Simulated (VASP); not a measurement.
# Ag (Fd-3m) in VASP: further runs

The runs below take Ag through single point, relaxation of cell and atoms, with PBE.

Everything below comes from runs of VASP 6.6.1. Logs are shortened: lines on timing, memory, paths and dates and some standing lists are left out, and cuts for length are marked.

### Step 1. The cell of the first run

Symmetry: Fd-3m, No. 227, cubic system. Conventional cell: a = 6.299 Å, b = 6.299 Å, c = 6.299 Å, α = 90.00°, β = 90.00°, γ = 90.00°. Within 3.6 Å of Ag (site symmetry -43m) lie 4 Ag at 2.73 Å.

This isn't the form of Ag at room conditions, which is fcc.

### Step 2. Single point, PBE (31.23 Å³/atom)

File INCAR:

```
  ALGO = Normal
  EDIFF = 1E-7
  ENCUT = 520
  GGA = PE
  ISIF = 2
  ISMEAR = -1
  LASPH = T
  LCHARG = F
  LREAL = F
  LWAVE = F
  NBANDS = 18
  NELM = 100
  PREC = Accurate
  SIGMA = 0.05
```

File KPOINTS:

```
k-points
0
Gamma
  11 11 11
```

File POSCAR:

```
Ag
1.0
    0.0000000000      3.1492628698      3.1492628698
    3.1492628698      0.0000000000      3.1492628698
    3.1492628698      3.1492628698      0.0000000000
Ag
2
Direct
    0.0000000000      0.0000000000      0.0000000000
    0.2500000000      0.2500000000      0.2500000000
```

Potentials or basis: VASP PAW PBE potentials, release 64 (Ag).

The run is started by

```sh
> cat potpaw_PBE.64/Ag/POTCAR > POTCAR
> mpirun -np 1 vasp_std > vasp.out
```

OUTCAR:

```text
EDIFF = 1E-7
   ENCUT = 520
   GGA = PE
   ISIF = 2
   ISMEAR = -1
   LASPH = T
   LREAL = F
   NELM = 100
   PREC = Accurate

 ion  position               nearest neighbor table
   1  0.000  0.000  0.000-   2 2.73   2 2.73   2 2.73   2 2.73
   2  0.250  0.250  0.250-   1 2.73   1 2.73   1 2.73   1 2.73

  LATTYP: Found a face centered cubic cell.
 ALAT       =     6.2985257396

  Lattice vectors:

 A1 = (   0.0000000000,   3.1492628698,   3.1492628698)
 A2 = (   3.1492628698,   0.0000000000,   3.1492628698)
 A3 = (   3.1492628698,   3.1492628698,   0.0000000000)

Analysis of symmetry for initial positions (statically):
=====================================================================
 Subroutine PRICEL returns:
 Original cell was already a primitive cell.

 Routine SETGRP: Setting up the symmetry group for a
 face centered cubic supercell.

 Subroutine GETGRP returns: Found 48 space group operations
 (whereof 24 operations were pure point group operations)
 out of a pool of 48 trial point group operations.

The static configuration has the point symmetry T_d .
 The point group associated with its full space group is O_h .

Analysis of symmetry for dynamics (positions and initial velocities):
=====================================================================
 Subroutine PRICEL returns:
 Original cell was already a primitive cell.

 Routine SETGRP: Setting up the symmetry group for a
 face centered cubic supercell.

 Subroutine GETGRP returns: Found 48 space group operations
 (whereof 24 operations were pure point group operations)
 out of a pool of 48 trial point group operations.

The dynamic configuration has the point symmetry T_d .
 The point group associated with its full space group is O_h .

 Subroutine INISYM returns: Found 48 space group operations
 (whereof 24 operations are pure point group operations),
 and found     1 'primitive' translations

----------------------------------------------------------------------------------------

                                     Primitive cell

  volume of cell :      62.4679

  direct lattice vectors                    reciprocal lattice vectors
     0.000000000  3.149262870  3.149262870    -0.158767312  0.158767312  0.158767312
     3.149262870  0.000000000  3.149262870     0.158767312 -0.158767312  0.158767312
     3.149262870  3.149262870  0.000000000     0.158767312  0.158767312 -0.158767312

  length of vectors
     4.453730262  4.453730262  4.453730262     0.274993051  0.274993051  0.274993051

  position of ions in fractional coordinates (direct lattice)
     0.000000000  0.000000000  0.000000000
     0.250000000  0.250000000  0.250000000

  ion indices of the primitive-cell ions
   primitive index   ion index
                 1           1
                 2           2

----------------------------------------------------------------------------------------

 KPOINTS: k-points

Automatic generation of k-mesh.
 Grid dimensions read from file:
 generate k-points for:   11   11   11

 Generating k-lattice:

  Cartesian coordinates                     Fractional coordinates (reciprocal lattice)
    -0.014433392  0.014433392  0.014433392     0.090909091  0.000000000  0.000000000
     0.014433392 -0.014433392  0.014433392     0.000000000  0.090909091  0.000000000
     0.014433392  0.014433392 -0.014433392     0.000000000  0.000000000  0.090909091

  Length of vectors
     0.024999368  0.024999368  0.024999368

  Shift w.r.t. Gamma in fractional coordinates (k-lattice)
     0.000000000  0.000000000  0.000000000

 Subroutine IBZKPT returns following result:
 ===========================================

 Found     56 irreducible k-points:

 Following reciprocal coordinates:
            Coordinates               Weight
  0.000000  0.000000  0.000000      1.000000
  0.090909  0.000000  0.000000      8.000000
  0.181818  0.000000  0.000000      8.000000
  0.272727  0.000000  0.000000      8.000000
  0.363636  0.000000  0.000000      8.000000
  0.454545  0.000000  0.000000      8.000000
[... 16 lines left out ...]
 -0.272727  0.181818  0.000000     24.000000
 -0.181818  0.181818  0.000000     12.000000
 [... further k-points ...]
   k-points           NKPTS =     56   k-points in BZ     NKDIM =     56   number of bands    NBANDS=     18
   number of dos      NEDOS =    301   number of ions     NIONS =      2
   total plane-waves  NPLWV =  46656
   dimension x,y,z NGX =    36 NGY =   36 NGZ =   36
   dimension x,y,z NGXF=    72 NGYF=   72 NGZF=   72
   ions per type =               2
   NGX,Y,Z   is equivalent  to a cutoff of  13.44, 13.44, 13.44 a.u.
   NGXF,Y,Z  is equivalent  to a cutoff of  26.88, 26.88, 26.88 a.u.
 SYSTEM =  unknown system
   PREC   = accura    normal or accurate (medium, high low for compatibility)
   ISTART =      0    job   : 0-new  1-cont  2-samecut
   ICHARG =      2    charge: 1-file 2-atom 10-const
   ISPIN  =      1    spin polarized calculation?
   LNONCOLLINEAR =      F non collinear calculations
   LSORBIT =      F    spin-orbit coupling
   LASPH  =      T    aspherical Exc in radial PAW
   ENCUT  =  520.0 eV  38.22 Ry    6.18 a.u.   8.28  8.28  8.28*2*pi/ulx,y,z
   NELM   =    100;   NELMIN=  2; NELMDL= -5     # of ELM steps
   EDIFF  = 0.1E-06   stopping-criterion for ELM
   LREAL  =      F    real-space projection
   EDIFFG = 0.1E-05   stopping-criterion for IOM
   NSW    =      0    number of steps for IOM
   IBRION =     -1    ionic relax: 0-MD 1-quasi-New 2-CG
   NFREE  =      0    steps in history (QN), initial steepest desc. (CG)
   ISIF   =      2    stress and relaxation
   ISYM   =      2    0-nonsym 1-usesym 2-fastsym
   POTIM  = 0.5000    time-step for ionic-motion
   TEBEG  =    0.0;   TEEND  =   0.0 temperature during run
   PSTRESS=    0.0 pullay stress
   NELECT =      22.0000    total number of electrons
   NUPDOWN=      -1.0000    fix difference up-down
   EMIN   =  10.00;   EMAX   =-10.00  energy-range for DOS
   EFERMI =   0.00;   METHOD = LEGACY
   ISMEAR =    -1;   SIGMA  =   0.05  broadening in eV -4-tet -1-fermi 0-gaus
   EFERMI_NEDOS =   21; number of points for ismear=-14 and -15
   IALGO  =     38    algorithm
   IMIX   =      4    mixing-type and parameters
     AMIX     =   0.40;   BMIX     =  1.00
     AMIX_MAG =   1.60;   BMIX_MAG =  1.00
  volume/ion in A,a.u.               =      31.23       210.78
  Fermi-wavevector in a.u.,A,eV,Ry     =   1.156104  2.184719 18.185219  1.336576
  Thomas-Fermi vector in A             =   2.292727
   LORBIT       =      0    0 simple, 1 ext, 2 COOP (PROOUT), +10 PAW based schemes
   GGA     = PE    functional components
[... 5 lines left out ...]
 non-spin polarized calculation
  energy-cutoff  :      520.00
  volume of cell :       62.47
 maximum number of plane-waves:      1700
 NGX is ok and might be reduce to    36
   NGX = 17   NGY = 17   NGZ = 17

 number of electron      22.0000004 magnetization

 Free energy of the ion-electron system (eV)
  ---------------------------------------------------
  ext. energy  EPLUGINS =         0.00000000
  ---------------------------------------------------
  free energy    TOTEN  =        -3.87018399 eV

  energy without entropy =       -3.86550038  energy(sigma->0) =       -3.86784218

 E-fermi :   2.3963     XC(G=0):  -8.6465

 val. band max:        2.3690429794   @ k =  -0.4545   0.1818   0.0000
 cond. band min:       2.4316751273   @ k =  -0.2727   0.4545   0.1818
 fundamental gap:      0.0626321479
 Fermi energy:         2.3963309841

 k-point     1 :       0.0000    0.0000    0.0000
  band No.  band energies     occupation
      1      -2.1198      2.00000
      2      -1.9987      2.00000
      3      -1.9987      2.00000
      4      -1.9987      2.00000
      5      -1.9916      2.00000
      6      -1.9916      2.00000
[... 10 lines left out ...]
     17      11.3228      0.00000
     18      11.7250      0.00000

 k-point     2 :       0.0909    0.0000    0.0000
  band No.  band energies     occupation
      1      -2.0726      2.00000
      2      -2.0726      2.00000
      3      -2.0422      2.00000
      4      -1.9907      2.00000
      5      -1.9006      2.00000
      6      -1.9006      2.00000
[... 10 lines left out ...]
     17      11.8286      0.00000
     18      12.3686      0.00000

 k-point     3 :       0.1818    0.0000    0.0000
  band No.  band energies     occupation
      1      -2.1180      2.00000
      2      -2.1180      2.00000
      3      -2.0091      2.00000
      4      -1.8154      2.00000
      5      -1.8154      2.00000
      6      -1.8033      2.00000
[... 10 lines left out ...]
     17      12.3663      0.00000
     18      12.8683      0.00000

 k-point     4 :       0.2727    0.0000    0.0000
  band No.  band energies     occupation
      1      -2.1270      2.00000
      2      -2.1270      2.00000
      3      -2.0059      2.00000
      4      -1.7713      2.00000
      5      -1.7713      2.00000
      6      -1.5982      2.00000
[... 10 lines left out ...]
     17      12.3567      0.00000
     18      12.3904      0.00000

 k-point     5 :       0.3636    0.0000    0.0000
  band No.  band energies     occupation
      1      -2.1061      2.00000
      2      -2.1061      2.00000
      3      -1.9977      2.00000
      4      -1.7791      2.00000
      5      -1.7791      2.00000
      6      -1.5413      2.00000
[... 10 lines left out ...]
     17      12.1281      0.00000
     18      12.1281      0.00000

 k-point     6 :       0.4545    0.0000    0.0000
  band No.  band energies     occupation
      1      -2.0772      2.00000
      2      -2.0772      2.00000
      3      -1.9888      2.00000
      4      -1.8085      2.00000
      5      -1.8085      2.00000
      6      -1.5516      2.00000
[... 307 lines left out ...]
 k-point    21 :      -0.4545    0.1818    0.0000
  band No.  band energies     occupation
      1      -2.2337      2.00000
      2      -2.1142      2.00000
      3      -1.9552      2.00000
      4      -1.6467      2.00000
      5      -1.6243      2.00000
      6      -1.5350      2.00000
[... 10 lines left out ...]
     17      13.3140      0.00000
     18      14.4579      0.00000

 k-point    22 :      -0.3636    0.1818    0.0000
  band No.  band energies     occupation
      1      -2.2094      2.00000
      2      -2.1637      2.00000
      3      -1.8989      2.00000
      4      -1.7508      2.00000
      5      -1.5670      2.00000
      6      -1.5145      2.00000
[... 10 lines left out ...]
     17      13.0357      0.00000
     18      15.0465      0.00000

 k-point    23 :      -0.2727    0.1818    0.0000
  band No.  band energies     occupation
      1      -2.2011      2.00000
      2      -2.1637      2.00000
      3      -1.8934      2.00000
      4      -1.8204      2.00000
      5      -1.5516      2.00000
      6      -1.4990      2.00000
[... 10 lines left out ...]
     17      12.8197      0.00000
     18      13.8705      0.00000

 k-point    24 :      -0.1818    0.1818    0.0000
  band No.  band energies     occupation
      1      -2.2096      2.00000
      2      -2.1039      2.00000
      3      -1.9691      2.00000
      4      -1.8197      2.00000
      5      -1.6121      2.00000
      6      -1.5434      2.00000
[... 10 lines left out ...]
     17      12.4781      0.00000
     18      12.7253      0.00000

 [... further k-points ...]
[... 5 lines left out ...]
  --------------------------------------------------------------------------------------
  -------------------------------------------------------------------------------------
  Total       -0.4282821     -0.4282821     -0.4282821     -0.0000000      0.0000000     -0.0000000
  in kB      -10.9845890    -10.9845890    -10.9845890     -0.0000000      0.0000000     -0.0000000
  external PRESSURE =     -10.9845890 kB  Pullay stress =       0.0000000 kB

 VOLUME and BASIS-vectors are now :
 -----------------------------------------------------------------------------
  energy-cutoff  :      520.00
  volume of cell :       62.47
      direct lattice vectors                 reciprocal lattice vectors
     0.000000000  3.149262870  3.149262870    -0.158767312  0.158767312  0.158767312
     3.149262870  0.000000000  3.149262870     0.158767312 -0.158767312  0.158767312
     3.149262870  3.149262870  0.000000000     0.158767312  0.158767312 -0.158767312

 POSITION                                       TOTAL-FORCE (eV/Angst)
 -----------------------------------------------------------------------------------
      0.00000      0.00000      0.00000         0.000000      0.000000      0.000000
      1.57463      1.57463      1.57463        -0.000000     -0.000000     -0.000000
 -----------------------------------------------------------------------------------
    total drift:                                0.000000      0.000000      0.000000

  FREE ENERGIE OF THE ION-ELECTRON SYSTEM (eV)
  ---------------------------------------------------
  free  energy   TOTEN  =        -3.8701839854 eV

  energy  without entropy=       -3.8655003789  energy(sigma->0) =       -3.86784218
```

Wall time 51 s (1 thread of Intel Xeon 8259CL, shared host); peak memory 0.22 GiB.

Results:

```yaml
Free_energy: -3.8702 eV
Pressure: -1.1 GPa
Band_gap_on_the_k_mesh: zero (bands 11 and 12 overlap by 0.44 eV)
```

Levels at points of the mesh, in eV from the Fermi level:
```tsv
k point	band 9	band 10	band 11	band 12	band 13	band 14
(0.00, 0.00, 0.00)	-3.22	-2.72	-2.72	8.17	8.17	8.17
```

### Step 3. Relaxation of cell and atoms, PBE

This run uses another cell than the first one, of 32.72 Å³/atom.

File INCAR:

```
ALGO     = Normal         # electronic algorithm
EDIFF    = 1E-6           # SCF threshold, eV
EDIFFG   = -0.005         # ionic threshold
ENCUT    = 600            # plane-wave cutoff, eV
GGA      = PE             # functional
IBRION   = 2              # ionic algorithm
ISIF     = 3              # what is computed and relaxed
ISMEAR   = -1             # smearing method
LASPH    = True           # aspherical terms in the spheres
LCHARG   = False          # write CHGCAR
LREAL    = False          # projectors in reciprocal space
LWAVE    = False          # write WAVECAR
NELM     = 60             # most SCF steps
NSW      = 100            # ionic steps
PREC     = Accurate       # precision mode
SIGMA    = 0.05           # smearing width, eV
```

KPOINTS is that of step 2.

File POSCAR:

```
Ag
1.0
    0.0000000000      3.1985350544      3.1985350544
    3.1985350544      0.0000000000      3.1985350544
    3.1985350544      3.1985350544      0.0000000000
Ag
2
Direct
    0.0000000000      0.0000000000      0.0000000000
    0.2500000000      0.2500000000      0.2500000000
```

Potentials or basis: VASP PAW PBE potentials, release 64 (Ag).

The run is started by

```sh
> cat potpaw_PBE.64/Ag/POTCAR > POTCAR
> mpirun -np 1 vasp_std > vasp.out
```

Run time: 2.8 min. Hardware: 1 thread of Intel Xeon 8259CL, shared host; peak memory 0.25 GiB.

Results (log left out):

```
Free energy                           : -3.8795 eV
Relaxed volume                        : 30.04 Å³/atom
Relaxed cell                          : a = 4.396 Å, b = 4.396 Å, c = 4.396 Å, α = 60.00°, β = 60.00°, γ = 60.00°
Space group after relaxing (to 0.1 Å) : Fd-3m (No. 227)
Energy gained by relaxing             : 19.4 meV/atom
Ionic steps                           : 3
Pressure after relaxing               : 0.0 GPa
Band gap on the k mesh                : zero (bands 11 and 12 overlap by 0.54 eV)
```

The path:
| step | energy change (eV) | largest force (eV/Å) | pressure (GPa) | volume (Å³) |
| --- | --- | --- | --- | --- |
| 1 | 0.0000 | 0.0000 | -2.06 | 65.45 |
| 2 | -0.0352 | 0.0000 | -0.72 | 61.53 |
| 3 | -0.0387 | 0.0000 | -0.02 | 60.08 |

Final structure:
```cif
data_structure
_symmetry_space_group_name_H-M 'P 1'
_symmetry_Int_Tables_number 1
_cell_length_a 4.3961
_cell_length_b 4.3961
_cell_length_c 4.3961
_cell_angle_alpha 60.000
_cell_angle_beta 60.000
_cell_angle_gamma 60.000
_cell_volume 60.08
loop_
_atom_site_label
_atom_site_type_symbol
_atom_site_fract_x
_atom_site_fract_y
_atom_site_fract_z
_atom_site_occupancy
Ag1 Ag 0.00000 0.00000 0.00000 1
Ag2 Ag 0.25000 0.25000 0.25000 1
```

Levels at points of the mesh, in eV from the Fermi level:
| k point | band 7 | band 8 | band 9 | band 10 | band 11 | band 12 | band 13 | band 14 | band 15 |
| --- | --- | --- | --- | --- | --- | --- | --- | --- | --- |
| (0.00, 0.00, 0.00) | -3.25 | -3.25 | -3.25 | -2.71 | -2.71 | 8.42 | 8.42 | 8.42 | 9.15 |
